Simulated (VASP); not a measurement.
SrLi16Nb15O47 (a cell with a defect), 79 atoms in the cell. The cell holds a defect, 79 atoms: a = 11.101 Å, b = 11.101 Å, c = 11.101 Å, α = 55.75°, β = 55.75°, γ = 55.75°. 

| Quantity | Value |
| --- | --- |
| Program | VASP 6.6.1 |
| Task | single point |
| Functional | PBE |
| Potentials or basis | VASP PAW PBE potentials, release 64 (Li_sv, Sr_sv, Nb_sv, O) |
| Cutoff | 520 eV |
| k mesh | 1 × 1 × 1 |
| Occupations | gaussian, width 0.01 eV |
| Spin | no spin polarisation |
| Dipole correction | no |
| Charge | -1 |
| Further INCAR settings | LREAL = Auto; ALGO = Normal; EDIFF = 1e-06; NBANDS = 312; NELECT = 536.0 |

Potentials or basis: VASP PAW PBE potentials, release 64 (Li_sv, Sr_sv, Nb_sv, O).

Launch:

```bash
$ cat potpaw_PBE.64/Li_sv/POTCAR potpaw_PBE.64/Sr_sv/POTCAR potpaw_PBE.64/Nb_sv/POTCAR potpaw_PBE.64/O/POTCAR > POTCAR
$ mpirun -np 1 vasp_gam > vasp.out
```

Hardware: 1 thread of AMD EPYC 9R45 96-Core Processor (Zen 5), on a shared host.

Q: Estimate the wall time of this run.

A: Wall time 7.1 min on 1 thread of AMD EPYC 9R45 96-Core Processor (Zen 5), on a shared host, peak memory 1.1 GiB. Counts: scf iterations 18, k points 1.
